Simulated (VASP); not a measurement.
# Li (I4/mmm) in VASP: notebook

The runs below take Li through single point, with PBEsol.

Everything below comes from runs of VASP 6.6.1. Logs are shortened: lines on timing, memory, paths and dates and some standing lists are left out, and cuts for length are marked.

## Step 1: The cell of the first run

It takes space group I4/mmm (No. 139, tetragonal). The conventional cell has a = 2.831 Å, b = 2.831 Å, c = 2.664 Å, α = 90.00°, β = 90.00°, γ = 90.00°. Within 3.2 Å of Li (site symmetry 4/mmm) lie 14 Li at 2.40 to 2.83 Å.

## Step 2: Single point, PBEsol

INCAR reads:

```
  ALGO = Normal
  EDIFF = 1E-6
  ENCUT = 520
  GGA = PS
  ISIF = 2
  ISMEAR = 0
  LASPH = True
  LCHARG = False
  LREAL = False
  LWAVE = False
  NBANDS = 8
  NELM = 100
  PREC = Accurate
  SIGMA = 0.1
```

KPOINTS reads:

```
k-points
0
Gamma
  10 10 10
```

POSCAR reads:

```
Li
1.0
   -1.4155618124      1.4155618124      1.3322159546
    1.4155618124     -1.4155618124      1.3322159546
    1.4155618124      1.4155618124     -1.3322159546
Li
1
Direct
    0.0000000000      0.0000000000      0.0000000000
```

Potentials or basis: VASP PAW PBE potentials, release 64 (Li_sv).

Run with:

```bash
> cat potpaw_PBE.64/Li_sv/POTCAR > POTCAR
> mpirun -np 1 vasp_std > vasp.out
```

OUTCAR:

```text
EDIFF = 1E-6
   ENCUT = 520
   GGA = PS
   ISIF = 2
   ISMEAR = 0
   LASPH = True
   LREAL = False
   NELM = 100
   PREC = Accurate

 ion  position               nearest neighbor table
   1  0.000  0.000  0.000-

  LATTYP: Found a body centered tetragonal cell.
 ALAT       =     2.8311236248
 C/A-ratio  =     0.9411217108

  Lattice vectors:

 A1 = (  -1.4155618124,   1.4155618124,   1.3322159546)
 A2 = (   1.4155618124,  -1.4155618124,   1.3322159546)
 A3 = (   1.4155618124,   1.4155618124,  -1.3322159546)

Analysis of symmetry for initial positions (statically):
=====================================================================
 Subroutine PRICEL returns:
 Original cell was already a primitive cell.

 Routine SETGRP: Setting up the symmetry group for a
 body centered tetragonal supercell.

 Subroutine GETGRP returns: Found 16 space group operations
 (whereof 16 operations were pure point group operations)
 out of a pool of 16 trial point group operations.

The static configuration has the point symmetry D_4h.

Analysis of symmetry for dynamics (positions and initial velocities):
=====================================================================
 Subroutine PRICEL returns:
 Original cell was already a primitive cell.

 Routine SETGRP: Setting up the symmetry group for a
 body centered tetragonal supercell.

 Subroutine GETGRP returns: Found 16 space group operations
 (whereof 16 operations were pure point group operations)
 out of a pool of 16 trial point group operations.

The dynamic configuration has the point symmetry D_4h.

 Subroutine INISYM returns: Found 16 space group operations
 (whereof 16 operations are pure point group operations),
 and found     1 'primitive' translations

----------------------------------------------------------------------------------------

                                     Primitive cell

  volume of cell :      10.6781

  direct lattice vectors                    reciprocal lattice vectors
    -1.415561812  1.415561812  1.332215955     0.000000000  0.353216649  0.375314526
     1.415561812 -1.415561812  1.332215955     0.353216649  0.000000000  0.375314526
     1.415561812  1.415561812 -1.332215955     0.353216649  0.353216649  0.000000000

  length of vectors
     2.404668343  2.404668343  2.404668343     0.515386258  0.515386258  0.499523776

  position of ions in fractional coordinates (direct lattice)
     0.000000000  0.000000000  0.000000000

  ion indices of the primitive-cell ions
   primitive index   ion index
                 1           1

----------------------------------------------------------------------------------------

 KPOINTS: k-points

Automatic generation of k-mesh.
 Grid dimensions read from file:
 generate k-points for:   10   10   10

 Generating k-lattice:

  Cartesian coordinates                     Fractional coordinates (reciprocal lattice)
     0.000000000  0.035321665  0.037531453     0.100000000  0.000000000 -0.000000000
     0.035321665  0.000000000  0.037531453     0.000000000  0.100000000 -0.000000000
     0.035321665  0.035321665  0.000000000     0.000000000  0.000000000  0.100000000

  Length of vectors
     0.051538626  0.051538626  0.049952378

  Shift w.r.t. Gamma in fractional coordinates (k-lattice)
     0.000000000  0.000000000  0.000000000

 Subroutine IBZKPT returns following result:
 ===========================================

 Found    102 irreducible k-points:

 Following reciprocal coordinates:
            Coordinates               Weight
  0.000000  0.000000  0.000000      1.000000
  0.100000  0.000000  0.000000      8.000000
  0.200000  0.000000  0.000000      8.000000
  0.300000  0.000000  0.000000      8.000000
  0.400000 -0.000000  0.000000      8.000000
  0.500000  0.000000  0.000000      4.000000
[... 16 lines left out ...]
  0.300000  0.300000 -0.000000      8.000000
  0.400000  0.300000 -0.000000     16.000000
 [... further k-points ...]
   k-points           NKPTS =    102   k-points in BZ     NKDIM =    102   number of bands    NBANDS=      8
   number of dos      NEDOS =    301   number of ions     NIONS =      1
   total plane-waves  NPLWV =   5832
   dimension x,y,z NGX =    18 NGY =   18 NGZ =   18
   dimension x,y,z NGXF=    36 NGYF=   36 NGZF=   36
   ions per type =               1
   NGX,Y,Z   is equivalent  to a cutoff of  12.44, 12.44, 12.44 a.u.
   NGXF,Y,Z  is equivalent  to a cutoff of  24.89, 24.89, 24.89 a.u.
 SYSTEM =  unknown system
   PREC   = accura    normal or accurate (medium, high low for compatibility)
   ISTART =      0    job   : 0-new  1-cont  2-samecut
   ICHARG =      2    charge: 1-file 2-atom 10-const
   ISPIN  =      1    spin polarized calculation?
   LNONCOLLINEAR =      F non collinear calculations
   LSORBIT =      F    spin-orbit coupling
   LASPH  =      T    aspherical Exc in radial PAW
   ENCUT  =  520.0 eV  38.22 Ry    6.18 a.u.   4.47  4.47  4.47*2*pi/ulx,y,z
   NELM   =    100;   NELMIN=  2; NELMDL= -5     # of ELM steps
   EDIFF  = 0.1E-05   stopping-criterion for ELM
   LREAL  =      F    real-space projection
   EDIFFG = 0.1E-04   stopping-criterion for IOM
   NSW    =      0    number of steps for IOM
   IBRION =     -1    ionic relax: 0-MD 1-quasi-New 2-CG
   NFREE  =      0    steps in history (QN), initial steepest desc. (CG)
   ISIF   =      2    stress and relaxation
   ISYM   =      2    0-nonsym 1-usesym 2-fastsym
   POTIM  = 0.5000    time-step for ionic-motion
   TEBEG  =    0.0;   TEEND  =   0.0 temperature during run
   PSTRESS=    0.0 pullay stress
   NELECT =       3.0000    total number of electrons
   NUPDOWN=      -1.0000    fix difference up-down
   EMIN   =  10.00;   EMAX   =-10.00  energy-range for DOS
   EFERMI =   0.00;   METHOD = LEGACY
   ISMEAR =     0;   SIGMA  =   0.10  broadening in eV -4-tet -1-fermi 0-gaus
   EFERMI_NEDOS =   21; number of points for ismear=-14 and -15
   IALGO  =     38    algorithm
   IMIX   =      4    mixing-type and parameters
     AMIX     =   0.40;   BMIX     =  1.00
     AMIX_MAG =   1.60;   BMIX_MAG =  1.00
  volume/ion in A,a.u.               =      10.68        72.06
  Fermi-wavevector in a.u.,A,eV,Ry     =   1.072221  2.026205 15.642058  1.149659
  Thomas-Fermi vector in A             =   2.207985
   LORBIT       =      0    0 simple, 1 ext, 2 COOP (PROOUT), +10 PAW based schemes
   GGA     = PS    functional components
   LHFCALC =     F    Hartree Fock is set to
   AEXX    =    0.0000 exact exchange contribution
   IVDW    =     0    specifies the selected vdW correction
   LEPSILON=     F    determine dielectric tensor
   LRPA    =     F    only Hartree local field effects (RPA)
 non-spin polarized calculation
 Gauss-broadening in eV      SIGMA  =   0.10
  energy-cutoff  :      520.00
  volume of cell :       10.68
 maximum number of plane-waves:       299
 NGX is ok and might be reduce to    18
   NGX =  9   NGY =  9   NGZ =  9

 number of electron       3.0000002 magnetization

 Free energy of the ion-electron system (eV)
  ---------------------------------------------------
  ext. energy  EPLUGINS =         0.00000000
  ---------------------------------------------------
  free energy    TOTEN  =        -1.48392455 eV

  energy without entropy =       -1.48181938  energy(sigma->0) =       -1.48287197

 E-fermi :   3.0185     XC(G=0):  -8.7875

 val. band max:        2.9883912149   @ k =  -0.3000   0.3000   0.3000
 cond. band min:       3.0219312958   @ k =   0.5000   0.2000   0.0000
 fundamental gap:      0.0335400809
 Fermi energy:         3.0185118873

 k-point     1 :       0.0000    0.0000    0.0000
  band No.  band energies     occupation
      1     -42.1492      2.00000
      2      -1.0926      2.00000
      3      25.3251      0.00000
      4      25.3251      0.00000
      5      26.0859      0.00000
      6      30.8297      0.00000
      7      32.6668      0.00000
      8      33.1485      0.00000

 k-point     2 :       0.1000    0.0000    0.0000
  band No.  band energies     occupation
      1     -42.1294      2.00000
      2      -0.8834      2.00000
      3      23.8739      0.00000
      4      24.0307      0.00000
      5      24.8696      0.00000
      6      29.2348      0.00000
      7      29.3738      0.00000
      8      32.3022      0.00000

 k-point     3 :       0.2000    0.0000    0.0000
  band No.  band energies     occupation
      1     -42.0773      2.00000
      2      -0.2411      2.00000
      3      19.3488      0.00000
      4      21.6859      0.00000
      5      23.2501      0.00000
      6      26.4787      0.00000
      7      28.6432      0.00000
      8      32.6458      0.00000

 k-point     4 :       0.3000    0.0000    0.0000
  band No.  band energies     occupation
      1     -42.0127      2.00000
      2       0.8488      2.00000
      3      14.6395      0.00000
      4      19.9572      0.00000
      5      21.7613      0.00000
      6      24.4440      0.00000
      7      29.1432      0.00000
      8      34.1664      0.00000

 k-point     5 :       0.4000   -0.0000    0.0000
  band No.  band energies     occupation
      1     -41.9605      2.00000
      2       2.2637      2.00000
      3      10.9318      0.00000
      4      18.8905      0.00000
      5      20.7741      0.00000
      6      23.2142      0.00000
      7      30.0191      0.00000
      8      36.1906      0.00000
[... 177 lines left out ...]
 k-point    22 :      -0.2000    0.2000    0.0000
  band No.  band energies     occupation
      1     -42.0820      2.00000
      2      -0.3028      2.00000
      3      18.0351      0.00000
      4      22.8645      0.00000
      5      24.3403      0.00000
      6      27.9997      0.00000
      7      29.1679      0.00000
      8      31.3180      0.00000

 k-point    23 :       0.3000    0.3000   -0.0000
  band No.  band energies     occupation
      1     -41.9217      2.00000
      2       5.1045      0.00000
      3       7.5045      0.00000
      4      13.8960      0.00000
      5      19.5819      0.00000
      6      29.8222      0.00000
      7      32.3683      0.00000
      8      36.4432      0.00000

 k-point    24 :       0.4000    0.3000   -0.0000
  band No.  band energies     occupation
      1     -41.9252      2.00000
      2       4.7937      0.00000
      3       7.6659      0.00000
      4      14.1298      0.00000
      5      19.8633      0.00000
      6      30.6497      0.00000
      7      33.1527      0.00000
      8      34.1964      0.00000

 [... further k-points ...]

------------------------ aborting loop because EDIFF is reached ----------------------------------------

  FORCE on cell =-STRESS in cart. coord.  units (eV):
  Direction    XX          YY          ZZ          XY          YZ          ZX
  --------------------------------------------------------------------------------------
  -------------------------------------------------------------------------------------
  Total        1.7104735      1.7104735      1.6210804      0.0000000      0.0000000      0.0000000
  in kB      256.6460851    256.6460851    243.2331851      0.0000000      0.0000000      0.0000000
  external PRESSURE =     252.1751184 kB  Pullay stress =       0.0000000 kB

 VOLUME and BASIS-vectors are now :
 -----------------------------------------------------------------------------
  energy-cutoff  :      520.00
  volume of cell :       10.68
      direct lattice vectors                 reciprocal lattice vectors
    -1.415561812  1.415561812  1.332215955     0.000000000  0.353216649  0.375314526
     1.415561812 -1.415561812  1.332215955     0.353216649  0.000000000  0.375314526
     1.415561812  1.415561812 -1.332215955     0.353216649  0.353216649  0.000000000

 POSITION                                       TOTAL-FORCE (eV/Angst)
 -----------------------------------------------------------------------------------
      0.00000      0.00000      0.00000        -0.000000      0.000000     -0.000000
 -----------------------------------------------------------------------------------
    total drift:                                0.000000     -0.000000      0.000000

  FREE ENERGIE OF THE ION-ELECTRON SYSTEM (eV)
  ---------------------------------------------------
  free  energy   TOTEN  =        -1.4839245548 eV

  energy  without entropy=       -1.4818193823  energy(sigma->0) =       -1.48287197
```

Run time: 8.2 s. Hardware: 1 thread of Intel Xeon 8259CL, shared host; peak memory 0.11 GiB.

What came out:

| Quantity | Value |
| --- | --- |
| Free energy | -1.4839 eV |
| Band gap on the k mesh | zero (an odd number of electrons rules out a gap without spin polarisation) |

Caveat: the cutoff is under 1.25 times the usual one of these potentials, so pressure, stress and relaxed cells hold a basis-set (Pulay) error; the PAW data sets were made with another functional, which shifts forces and pressure a little.

## Step 3: Single point, PBEsol

This run uses another cell than the first one, of 20.23 Å³/atom.

INCAR reads:

```
PREC = Accurate
ENCUT = 520
EDIFF = 1E-6
ISMEAR = 0
SIGMA = 0.1
LREAL = F
LASPH = T
NELM = 80
ALGO = Normal
ISIF = 2
LWAVE = F
LCHARG = T
GGA = PS
LELF = T
LVHAR = T
NBANDS = 8
```

KPOINTS reads:

```
Automatic mesh
0
Gamma
  18 18 18
```

POSCAR reads:

```
Li
1.0
   -1.7169989505      1.7169989505      1.7158198213
    1.7169989505     -1.7169989505      1.7158198213
    1.7169989505      1.7169989505     -1.7158198213
Li
1
Direct
    0.0000000000      0.0000000000      0.0000000000
```

Potentials or basis: VASP PAW PBE potentials, release 64 (Li_sv).

Run with:

```bash
> cat potpaw_PBE.64/Li_sv/POTCAR > POTCAR
> mpirun -np 1 vasp_std > vasp.out
```

OUTCAR:

```text
PREC = Accurate
   ENCUT = 520
   EDIFF = 1E-6
   ISMEAR = 0
   LREAL = F
   LASPH = T
   NELM = 80
   ISIF = 2
   GGA = PS

 ion  position               nearest neighbor table
   1  0.000  0.000  0.000-

  LATTYP: Found a body centered tetragonal cell.
 ALAT       =     3.4339979010
 C/A-ratio  =     0.9993132615

  Lattice vectors:

 A1 = (  -1.7169989505,   1.7169989505,   1.7158198213)
 A2 = (   1.7169989505,  -1.7169989505,   1.7158198213)
 A3 = (   1.7169989505,   1.7169989505,  -1.7158198213)

Analysis of symmetry for initial positions (statically):
=====================================================================
 Subroutine PRICEL returns:
 Original cell was already a primitive cell.

 Routine SETGRP: Setting up the symmetry group for a
 body centered tetragonal supercell.

 Subroutine GETGRP returns: Found 16 space group operations
 (whereof 16 operations were pure point group operations)
 out of a pool of 16 trial point group operations.

The static configuration has the point symmetry D_4h.

Analysis of symmetry for dynamics (positions and initial velocities):
=====================================================================
 Subroutine PRICEL returns:
 Original cell was already a primitive cell.

 Routine SETGRP: Setting up the symmetry group for a
 body centered tetragonal supercell.

 Subroutine GETGRP returns: Found 16 space group operations
 (whereof 16 operations were pure point group operations)
 out of a pool of 16 trial point group operations.

The dynamic configuration has the point symmetry D_4h.

 Subroutine INISYM returns: Found 16 space group operations
 (whereof 16 operations are pure point group operations),
 and found     1 'primitive' translations

----------------------------------------------------------------------------------------

[... 110 lines left out ...]
     AMIX_MAG =   1.60;   BMIX_MAG =  1.00
  volume/ion in A,a.u.               =      20.23       136.54
  Fermi-wavevector in a.u.,A,eV,Ry     =   0.866479  1.637408 10.215060  0.750786
  Thomas-Fermi vector in A             =   1.984874
   LORBIT       =      0    0 simple, 1 ext, 2 COOP (PROOUT), +10 PAW based schemes
   GGA     = PS    functional components
   LHFCALC =     F    Hartree Fock is set to
   AEXX    =    0.0000 exact exchange contribution
   IVDW    =     0    specifies the selected vdW correction
   LEPSILON=     F    determine dielectric tensor
   LRPA    =     F    only Hartree local field effects (RPA)
 non-spin polarized calculation
 Gauss-broadening in eV      SIGMA  =   0.10
  energy-cutoff  :      520.00
  volume of cell :       20.23
 maximum number of plane-waves:       563
 NGX is ok and might be reduce to    24
   NGX = 11   NGY = 11   NGZ = 11

 number of electron       3.0000001 magnetization

 Free energy of the ion-electron system (eV)
  ---------------------------------------------------
  ext. energy  EPLUGINS =         0.00000000
  ---------------------------------------------------
  free energy    TOTEN  =        -1.96734244 eV

  energy without entropy =       -1.96481222  energy(sigma->0) =       -1.96607733

 E-fermi :   0.6392     XC(G=0):  -7.0220

 val. band max:        0.6126792985   @ k =   0.2778   0.2222   0.0000
 cond. band min:       0.6619821920   @ k =   0.5000   0.3333   0.0000
 fundamental gap:      0.0493028934
 Fermi energy:         0.6391593354

 k-point     1 :       0.0000    0.0000    0.0000
  band No.  band energies     occupation
      1     -45.2777      2.00000
      2      -2.9252      2.00000
      3      15.2796      0.00000
      4      15.2796      0.00000
      5      15.2835      0.00000
      6      20.0000      0.00000
      7      20.0167      0.00000
      8      20.0167      0.00000
[... 243 lines left out ...]
 k-point    24 :      -0.2222    0.0556   -0.0000
  band No.  band energies     occupation
      1     -45.2706      2.00000
      2      -2.1656      2.00000
      3      11.1354      0.00000
      4      12.7984      0.00000
      5      13.7942      0.00000
      6      17.1242      0.00000
      7      17.4291      0.00000
      8      19.9932      0.00000

 [... further k-points ...]

------------------------ aborting loop because EDIFF is reached ----------------------------------------

  FORCE on cell =-STRESS in cart. coord.  units (eV):
  Direction    XX          YY          ZZ          XY          YZ          ZX
  --------------------------------------------------------------------------------------
  -------------------------------------------------------------------------------------
  Total       -0.0119295     -0.0119295     -0.0118418      0.0000000      0.0000000      0.0000000
  in kB       -0.9446287     -0.9446287     -0.9376875      0.0000000      0.0000000      0.0000000
  external PRESSURE =      -0.9423150 kB  Pullay stress =       0.0000000 kB

 VOLUME and BASIS-vectors are now :
 -----------------------------------------------------------------------------
  energy-cutoff  :      520.00
  volume of cell :       20.23
      direct lattice vectors                 reciprocal lattice vectors
    -1.716998951  1.716998951  1.715819821     0.000000000  0.291205769  0.291405889
     1.716998951 -1.716998951  1.715819821     0.291205769  0.000000000  0.291405889
     1.716998951  1.716998951 -1.715819821     0.291205769  0.291205769  0.000000000

 POSITION                                       TOTAL-FORCE (eV/Angst)
 -----------------------------------------------------------------------------------
      0.00000      0.00000      0.00000         0.000000      0.000000      0.000000
 -----------------------------------------------------------------------------------
    total drift:                               -0.000000      0.000000     -0.000000

  FREE ENERGIE OF THE ION-ELECTRON SYSTEM (eV)
  ---------------------------------------------------
  free  energy   TOTEN  =        -1.9673424383 eV

  energy  without entropy=       -1.9648122176  energy(sigma->0) =       -1.96607733
```

stdout:

```text
POSCAR found type information on POSCAR Li
 POSCAR found :  1 types and       1 ions
 scaLAPACK will be used
 -----------------------------------------------------------------------------
|                                                                             |
|                                                                             |
|     You enforced a specific xc type in the INCAR file but a different       |
|     I HOPE YOU KNOW WHAT YOU ARE DOING!                                     |
|                                                                             |
 -----------------------------------------------------------------------------

 LDA part: xc-table for (Slater+PW92), standard interpolation
 POSCAR, INCAR and KPOINTS ok, starting setup
 FFT: planning ... GRIDC
 FFT: planning ... GRID_SOFT
 FFT: planning ... GRID
 WAVECAR not read
 entering main loop
```

Run time: 63 s. Hardware: 1 thread of Intel Xeon 8259CL, shared host; peak memory 0.18 GiB.

What came out:

- Free energy: -1.9673 eV
- Band gap on the k mesh: zero (an odd number of electrons rules out a gap without spin polarisation)

Caveat: the cutoff is under 1.25 times the usual one of these potentials, so pressure, stress and relaxed cells hold a basis-set (Pulay) error; the PAW data sets were made with another functional, which shifts forces and pressure a little.
